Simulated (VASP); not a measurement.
# ScAlN2 (P4/mmm) in VASP: further runs

Runs on ScAlN2. Level: PBE. Tasks: relaxation of cell and atoms.

Everything below comes from runs of VASP 6.6.1. Logs are shortened: lines on timing, memory, paths and dates and some standing lists are left out, and cuts for length are marked.

### 1 The cell of the first run

It takes space group P4/mmm (No. 123, tetragonal). The conventional cell has a = 3.931 Å, b = 3.931 Å, c = 3.360 Å, α = 90.00°, β = 90.00°, γ = 90.00°. Sc (site symmetry 4/mmm) has 8 N at 2.59 Å and 8 Al at 3.25 Å and 2 Sc at 3.36 Å within 3.4 Å. Al (site symmetry 4/mmm) has 4 N at 1.97 Å within 2.6 Å. Within 2.6 Å of N (site symmetry mmm) lie 2 Al at 1.97 Å and 4 Sc at 2.59 Å.

The cell was generated, and may not be a known phase.

### 2 Relaxation of cell and atoms, PBE

INCAR

```
PREC = Accurate ; ENCUT = 600
EDIFF = 1E-7 ; ISMEAR = 0
SIGMA = 0.15 ; LREAL = F
LASPH = T ; NELM = 120
ALGO = Normal ; ISIF = 3
LWAVE = F ; LCHARG = F
GGA = PE ; IBRION = 2
NSW = 36 ; EDIFFG = -0.08
GGA_COMPAT = F ; NELMIN = 4
```

KPOINTS

```
Automatic mesh
0
Gamma
  4 4 4
```

POSCAR

```
ScAlN2
1.0
    3.9305016900      0.0000000000      0.0000000000
    0.0000000000      3.9305016900      0.0000000000
    0.0000000000      0.0000000000      3.3597544100
Sc Al N
1 1 2
Direct
    0.5000000000      0.5000000000      0.5000000000
    0.0000000000      0.0000000000      0.0000000000
    0.0000000000      0.5000000000      0.0000000000
    0.5000000000      0.0000000000      0.0000000000
```

Potentials or basis: VASP PAW PBE potentials, release 64 (Sc_sv, Al, N).

Command:

```bash
> cat potpaw_PBE.64/Sc_sv/POTCAR potpaw_PBE.64/Al/POTCAR potpaw_PBE.64/N/POTCAR > POTCAR
> mpirun -np 1 vasp_std > vasp.out
```

OUTCAR:

```text
PREC = Accurate
   ENCUT = 600
   EDIFF = 1E-7
   ISMEAR = 0
   LREAL = F
   LASPH = T
   NELM = 120
   ISIF = 3
   GGA = PE
   IBRION = 2
   NSW = 36
   EDIFFG = -0.08
   NELMIN = 4

 ion  position               nearest neighbor table
   1  0.500  0.500  0.500-   3 2.59   4 2.59   3 2.59   4 2.59   4 2.59   4 2.59   3 2.59   3 2.59
                             2 3.25   2 3.25   2 3.25   2 3.25   2 3.25   2 3.25   2 3.25   2 3.25
   2  0.000  0.000  0.000-   3 1.97   4 1.97   3 1.97   4 1.97   1 3.25   1 3.25   1 3.25   1 3.25
                             1 3.25   1 3.25   1 3.25   1 3.25
   3  0.000  0.500  0.000-   2 1.97   2 1.97   1 2.59   1 2.59   1 2.59   1 2.59
   4  0.500  0.000  0.000-   2 1.97   2 1.97   1 2.59   1 2.59   1 2.59   1 2.59

  LATTYP: Found a simple tetragonal cell.
 ALAT       =     3.9305016900
 C/A-ratio  =     0.8547902214

  Lattice vectors:

 A1 = (   3.9305016900,   0.0000000000,   0.0000000000)
 A2 = (   0.0000000000,   3.9305016900,   0.0000000000)
 A3 = (   0.0000000000,   0.0000000000,   3.3597544100)

Analysis of symmetry for initial positions (statically):
=====================================================================
 Subroutine PRICEL returns:
 Original cell was already a primitive cell.

 Routine SETGRP: Setting up the symmetry group for a
 simple tetragonal supercell.

 Subroutine GETGRP returns: Found 16 space group operations
 (whereof 16 operations were pure point group operations)
 out of a pool of 16 trial point group operations.

The static configuration has the point symmetry D_4h.

Analysis of symmetry for dynamics (positions and initial velocities):
=====================================================================
 Subroutine PRICEL returns:
 Original cell was already a primitive cell.

 Routine SETGRP: Setting up the symmetry group for a
 simple tetragonal supercell.

 Subroutine GETGRP returns: Found 16 space group operations
 (whereof 16 operations were pure point group operations)
 out of a pool of 16 trial point group operations.

The dynamic configuration has the point symmetry D_4h.

 Subroutine INISYM returns: Found 16 space group operations
 (whereof 16 operations are pure point group operations),
 and found     1 'primitive' translations

----------------------------------------------------------------------------------------

                                     Primitive cell

  volume of cell :      51.9043

  direct lattice vectors                    reciprocal lattice vectors
     3.930501690  0.000000000  0.000000000     0.254420448  0.000000000  0.000000000
     0.000000000  3.930501690  0.000000000     0.000000000  0.254420448  0.000000000
     0.000000000  0.000000000  3.359754410     0.000000000  0.000000000  0.297640803

  length of vectors
     3.930501690  3.930501690  3.359754410     0.254420448  0.254420448  0.297640803

  position of ions in fractional coordinates (direct lattice)
     0.500000000  0.500000000  0.500000000
     0.000000000  0.000000000  0.000000000
     0.000000000  0.500000000  0.000000000
     0.500000000  0.000000000  0.000000000

  ion indices of the primitive-cell ions
   primitive index   ion index
                 1           1
                 2           2
                 3           3
                 4           4

----------------------------------------------------------------------------------------

 KPOINTS: Automatic mesh

Automatic generation of k-mesh.
 Grid dimensions read from file:
 generate k-points for:    4    4    4

 Generating k-lattice:

  Cartesian coordinates                     Fractional coordinates (reciprocal lattice)
     0.063605112  0.000000000  0.000000000     0.250000000  0.000000000  0.000000000
     0.000000000  0.063605112  0.000000000     0.000000000  0.250000000  0.000000000
     0.000000000  0.000000000  0.074410201     0.000000000  0.000000000  0.250000000

  Length of vectors
     0.063605112  0.063605112  0.074410201

  Shift w.r.t. Gamma in fractional coordinates (k-lattice)
     0.000000000  0.000000000  0.000000000

 Subroutine IBZKPT returns following result:
 ===========================================

 Found     18 irreducible k-points:

 Following reciprocal coordinates:
            Coordinates               Weight
  0.000000  0.000000  0.000000      1.000000
  0.250000  0.000000  0.000000      4.000000
  0.500000  0.000000  0.000000      2.000000
  0.250000  0.250000  0.000000      4.000000
  0.500000  0.250000  0.000000      4.000000
  0.500000  0.500000  0.000000      1.000000
[... 10 lines left out ...]
  0.500000  0.250000  0.500000      4.000000
  0.500000  0.500000  0.500000      1.000000
   k-points           NKPTS =     18   k-points in BZ     NKDIM =     18   number of bands    NBANDS=     16
   number of dos      NEDOS =    301   number of ions     NIONS =      4
   total plane-waves  NPLWV =  28672
   dimension x,y,z NGX =    32 NGY =   32 NGZ =   28
   dimension x,y,z NGXF=    64 NGYF=   64 NGZF=   56
   ions per type =               1   1   2
   NGX,Y,Z   is equivalent  to a cutoff of  13.53, 13.53, 13.85 a.u.
   NGXF,Y,Z  is equivalent  to a cutoff of  27.07, 27.07, 27.71 a.u.
 SYSTEM =  unknown system
   PREC   = accura    normal or accurate (medium, high low for compatibility)
   ISTART =      0    job   : 0-new  1-cont  2-samecut
   ICHARG =      2    charge: 1-file 2-atom 10-const
   ISPIN  =      1    spin polarized calculation?
   LNONCOLLINEAR =      F non collinear calculations
   LSORBIT =      F    spin-orbit coupling
   LASPH  =      T    aspherical Exc in radial PAW
   ENCUT  =  600.0 eV  44.10 Ry    6.64 a.u.   7.85  7.85  6.71*2*pi/ulx,y,z
   NELM   =    120;   NELMIN=  4; NELMDL= -5     # of ELM steps
   EDIFF  = 0.1E-06   stopping-criterion for ELM
   LREAL  =      F    real-space projection
   EDIFFG = -.8E-01   stopping-criterion for IOM
   NSW    =     36    number of steps for IOM
   IBRION =      2    ionic relax: 0-MD 1-quasi-New 2-CG
   NFREE  =      1    steps in history (QN), initial steepest desc. (CG)
   ISIF   =      3    stress and relaxation
   ISYM   =      2    0-nonsym 1-usesym 2-fastsym
   POTIM  = 0.5000    time-step for ionic-motion
   TEBEG  =    0.0;   TEEND  =   0.0 temperature during run
   PSTRESS=    0.0 pullay stress
   NELECT =      24.0000    total number of electrons
   NUPDOWN=      -1.0000    fix difference up-down
   EMIN   =  10.00;   EMAX   =-10.00  energy-range for DOS
   EFERMI =   0.00;   METHOD = LEGACY
   ISMEAR =     0;   SIGMA  =   0.15  broadening in eV -4-tet -1-fermi 0-gaus
   EFERMI_NEDOS =   21; number of points for ismear=-14 and -15
   IALGO  =     38    algorithm
   IMIX   =      4    mixing-type and parameters
     AMIX     =   0.40;   BMIX     =  1.00
     AMIX_MAG =   1.60;   BMIX_MAG =  1.00
  volume/ion in A,a.u.               =      12.98        87.57
  Fermi-wavevector in a.u.,A,eV,Ry     =   1.265933  2.392267 21.804513  1.602587
  Thomas-Fermi vector in A             =   2.399160
   LORBIT       =      0    0 simple, 1 ext, 2 COOP (PROOUT), +10 PAW based schemes
   GGA     = PE    functional components
   LHFCALC =     F    Hartree Fock is set to
   AEXX    =    0.0000 exact exchange contribution
   IVDW    =     0    specifies the selected vdW correction
   LEPSILON=     F    determine dielectric tensor
   LRPA    =     F    only Hartree local field effects (RPA)
 conjugate gradient relaxation of ions
 non-spin polarized calculation
 Gauss-broadening in eV      SIGMA  =   0.15
  energy-cutoff  :      600.00
  volume of cell :       51.90
 maximum number of plane-waves:      1752
 NGX is ok and might be reduce to    32
   NGX = 15   NGY = 15   NGZ = 13

--------------------------------------- Ionic step        1  -------------------------------------------

 number of electron      23.9999998 magnetization

 Free energy of the ion-electron system (eV)
  ---------------------------------------------------
  ext. energy  EPLUGINS =         0.00000000
  ---------------------------------------------------
  free energy    TOTEN  =       -29.96346986 eV

  energy without entropy =      -29.93787363  energy(sigma->0) =      -29.95067174

------------------------ aborting loop because EDIFF is reached ----------------------------------------

  FORCE on cell =-STRESS in cart. coord.  units (eV):
  Direction    XX          YY          ZZ          XY          YZ          ZX
  --------------------------------------------------------------------------------------
  -------------------------------------------------------------------------------------
  Total       -6.1921644     -6.1921644     -7.3204406      0.0000000      0.0000000      0.0000000
  in kB     -191.1391062   -191.1391062   -225.9666238      0.0000000      0.0000000      0.0000000
  external PRESSURE =    -202.7482787 kB  Pullay stress =       0.0000000 kB

 VOLUME and BASIS-vectors are now :
 -----------------------------------------------------------------------------
  energy-cutoff  :      600.00
  volume of cell :       51.90
      direct lattice vectors                 reciprocal lattice vectors
     3.930501690  0.000000000  0.000000000     0.254420448  0.000000000  0.000000000
     0.000000000  3.930501690  0.000000000     0.000000000  0.254420448  0.000000000
     0.000000000  0.000000000  3.359754410     0.000000000  0.000000000  0.297640803
[... 115 lines left out ...]
 POSITION                                       TOTAL-FORCE (eV/Angst)
 -----------------------------------------------------------------------------------
      1.89037      1.89037      1.51820         0.000000     -0.000000      0.000000
      0.00000      0.00000     -0.00000         0.000000     -0.000000      0.000000
      3.78075      1.89037      3.03641        -0.000000      0.000000      0.000000
      1.89037      0.00000     -0.00000        -0.000000      0.000000      0.000000
 -----------------------------------------------------------------------------------
    total drift:                                0.000000     -0.000000     -0.000000

  FREE ENERGIE OF THE ION-ELECTRON SYSTEM (eV)
  ---------------------------------------------------
  free  energy   TOTEN  =       -30.6018680484 eV

  energy  without entropy=      -30.5843184418  energy(sigma->0) =      -30.59309325

--------------------------------------- Ionic step        5  -------------------------------------------

 number of electron      24.0000001 magnetization

 Free energy of the ion-electron system (eV)
  ---------------------------------------------------
  ext. energy  EPLUGINS =         0.00000000
  ---------------------------------------------------
  free energy    TOTEN  =       -30.60274301 eV

  energy without entropy =      -30.58508563  energy(sigma->0) =      -30.59391432

 E-fermi :   6.8300     XC(G=0): -11.5611

 val. band max:        6.7828437098   @ k =   0.2500   0.2500   0.2500
 cond. band min:       6.8830659020   @ k =   0.2500   0.0000   0.0000
 fundamental gap:      0.1002221922
 Fermi energy:         6.8299926269

 k-point     1 :       0.0000    0.0000    0.0000
  band No.  band energies     occupation
      1     -42.3190      2.00000
      2     -20.9376      2.00000
      3     -20.9376      2.00000
      4     -20.7071      2.00000
      5      -8.8682      2.00000
      6      -5.7038      2.00000
[... 8 lines left out ...]
     15       9.3442      0.00000
     16      10.1294      0.00000
[... 343 lines left out ...]
 POSITION                                       TOTAL-FORCE (eV/Angst)
 -----------------------------------------------------------------------------------
      1.88847      1.88847      1.52388        -0.000000      0.000000      0.000000
      0.00000      0.00000     -0.00000         0.000000     -0.000000      0.000000
     -0.00000      1.88847     -0.00000        -0.000000      0.000000      0.000000
      1.88847      0.00000     -0.00000         0.000000      0.000000      0.000000
 -----------------------------------------------------------------------------------
    total drift:                                0.000000      0.000000     -0.000000

  FREE ENERGIE OF THE ION-ELECTRON SYSTEM (eV)
  ---------------------------------------------------
  free  energy   TOTEN  =       -30.6027430110 eV

  energy  without entropy=      -30.5850856302  energy(sigma->0) =      -30.59391432

 reached required accuracy - stopping structural energy minimisation
```

Wall time 40 s (1 thread of Intel Xeon 8481C, shared host); peak memory 0.19 GiB.

Results:

| Property | Result |
| --- | --- |
| Free energy | -30.6027 eV |
| Relaxed volume | 10.87 Å³/atom |
| Relaxed cell | a = 3.777 Å, b = 3.777 Å, c = 3.048 Å, α = 90.00°, β = 90.00°, γ = 90.00° |
| Space group after relaxing (to 0.1 Å) | P4/mmm (No. 123) |
| Energy gained by relaxing | 159.8 meV/atom |
| Ionic steps | 5 |
| Pressure after relaxing | 0.4 GPa |
| Band gap on the k mesh | zero (bands 12 and 13 overlap by 0.57 eV) |

The path:
```
step  energy change (eV)  largest force (eV/Å)  pressure (GPa)  volume (Å³)
   1              0.0000                0.0000          -20.27        51.90
   2             -0.3719                0.0000           19.18        40.52
   3             -0.5640                0.0000            0.53        44.21
   4             -0.6384                0.0000            0.41        43.40
   5             -0.6393                0.0000            0.39        43.48
```

Final structure:
```yaml
crystal:
  lattice:
    - [3.77694, 0.00000, 0.00000]
    - [0.00000, 3.77694, 0.00000]
    - [0.00000, 0.00000, 3.04775]
  atoms:
    - { symbol: Sc, position: [0.50000, 0.50000, 0.50000] }
    - { symbol: Al, position: [0.00000, 0.00000, 0.00000] }
    - { symbol: N, position: [0.00000, 0.50000, 0.00000] }
    - { symbol: N, position: [0.50000, 0.00000, 0.00000] }
```

Levels at points of the mesh, in eV from the Fermi level:
```
           k point  band 8  band 9  band 10  band 11  band 12  band 13  band 14  band 15  band 16
(0.00, 0.00, 0.00)   -4.95   -1.47    -1.07    -0.08    -0.08     0.36     2.30     2.51     3.30
(0.50, 0.00, 0.00)   -4.47   -3.09    -1.94    -1.72    -0.53     1.74     2.80     3.40     3.40
(0.50, 0.50, 0.00)   -5.66   -1.56    -1.56    -0.81    -0.19     2.56     2.85     5.41     5.49
(0.00, 0.00, 0.50)   -5.13   -5.13    -3.29    -0.80    -0.80     2.99     4.32     5.26     5.85
(0.50, 0.00, 0.50)   -4.42   -3.76    -3.45    -3.38    -1.50     1.83     2.69     3.56     3.74
(0.50, 0.50, 0.50)   -4.03   -3.29    -3.29    -2.01    -0.58     1.22     3.41     3.58     3.58
```

Caveat: the k points lie up to 0.52 Å⁻¹ apart in the final cell, too coarse for converged energies and pressures of a metal; the volume moved by over 15 % at a fixed basis, so the end points are rough.

### 3 Relaxation of cell and atoms, PBE

This run uses another cell than the first one, of 12.51 Å³/atom.

INCAR

```
SYSTEM = ScAlN2
PREC     = Accurate       ! precision mode
ENCUT    = 600            ! plane-wave cutoff, eV
EDIFF    = 1E-7           ! SCF threshold, eV
ISMEAR   = 0              ! smearing method
SIGMA    = 0.15           ! smearing width, eV
LREAL    = .False.        ! projectors in reciprocal space
LASPH    = .True.         ! aspherical terms in the spheres
NELM     = 120            ! most SCF steps
ALGO     = Normal         ! electronic algorithm
ISIF     = 3              ! what is computed and relaxed
LWAVE    = .False.        ! write WAVECAR
LCHARG   = .False.        ! write CHGCAR
GGA      = PE             ! functional
IBRION   = 2              ! ionic algorithm
NSW      = 36             ! ionic steps
EDIFFG   = -0.08          ! ionic threshold
GGA_COMPAT= .False.      
NELMIN   = 4
```

KPOINTS

```
regular mesh
0
Gamma
  4 4 4
  0 0 0
```

POSCAR

```
ScAlN2
1.0
    3.7508112600      0.0000000000      0.0000000000
    0.0000000000      3.7508112600      0.0000000000
    0.0000000000      0.0000000000      3.5562388500
Sc Al N
1 1 2
Direct
    0.0000000000      0.0000000000      0.0000000000
    0.5000000000      0.5000000000      0.0000000000
    0.0000000000      0.5000000000      0.5000000000
    0.5000000000      0.0000000000      0.5000000000
```

Potentials or basis: VASP PAW PBE potentials, release 64 (Sc_sv, Al, N).

Command:

```bash
> cat potpaw_PBE.64/Sc_sv/POTCAR potpaw_PBE.64/Al/POTCAR potpaw_PBE.64/N/POTCAR > POTCAR
> mpirun -np 1 vasp_std > vasp.out
```

It took 88 s on 1 thread of Intel Xeon 8481C, shared host; peak memory 0.18 GiB.

The run converged. Its results:

| Property | Result |
| --- | --- |
| Free energy | -28.0279 eV |
| Relaxed volume | 10.02 Å³/atom |
| Relaxed cell | a = 3.829 Å, b = 3.829 Å, c = 2.732 Å, α = 90.00°, β = 90.00°, γ = 90.00° |
| Space group after relaxing (to 0.1 Å) | P4/mmm (No. 123) |
| Energy gained by relaxing | 855.5 meV/atom |
| Ionic steps | 6 |
| Pressure after relaxing | 0.0 GPa |
| Band gap on the k mesh | zero (bands 12 and 13 overlap by 1.06 eV) |

Stress tensor (GPa, compression positive):
```
 0.05  0.00  0.00
 0.00  0.05  0.00
 0.00  0.00 -0.24
```

Step by step:
| step | energy change (eV) | largest force (eV/Å) | pressure (GPa) | volume (Å³) |
| --- | --- | --- | --- | --- |
| 1 | 0.0000 | 0.0000 | -15.47 | 50.03 |
| 2 | -3.3684 | 0.0000 | -1.68 | 40.43 |
| 3 | -3.4000 | 0.0000 | -4.31 | 41.06 |
| 4 | -3.3997 | 0.0000 | -5.23 | 41.30 |
| 5 | -3.4147 | 0.0000 | 3.20 | 39.38 |
| 6 | -3.4221 | 0.0000 | -0.05 | 40.06 |

Final structure:
```
Sc Al N
1.0
     3.82901    0.00000    0.00000
     0.00000    3.82901    0.00000
     0.00000    0.00000    2.73244
Sc Al N
1 1 2
Direct
  0.00000 0.00000 0.00000
  0.50000 0.50000 0.00000
  0.00000 0.50000 0.50000
  0.50000 0.00000 0.50000
```

Levels at points of the mesh, in eV from the Fermi level:
| k point | band 10 | band 11 | band 12 | band 13 | band 14 | band 15 |
| --- | --- | --- | --- | --- | --- | --- |
| (0.00, 0.00, 0.00) | -0.64 | -0.30 | -0.30 | 0.68 | 1.53 | 1.57 |
| (0.50, 0.00, 0.00) | -2.05 | -0.97 | 0.04 | 0.75 | 3.78 | 4.25 |
| (0.50, 0.50, 0.00) | -0.87 | -0.87 | -0.04 | 1.52 | 3.70 | 5.86 |
| (0.00, 0.00, 0.50) | -4.73 | -0.54 | -0.54 | 2.57 | 2.99 | 4.42 |
| (0.50, 0.00, 0.50) | -3.24 | -2.34 | -1.34 | 0.89 | 2.94 | 3.35 |
| (0.50, 0.50, 0.50) | -3.25 | -2.41 | 0.79 | 0.81 | 3.49 | 3.53 |

Caveat: the k points lie up to 0.57 Å⁻¹ apart in the final cell, too coarse for converged energies and pressures of a metal; the volume moved by over 15 % at a fixed basis, so the end points are rough.

The gap in the log of VASP goes by the Fermi energy; the results here count the filled bands.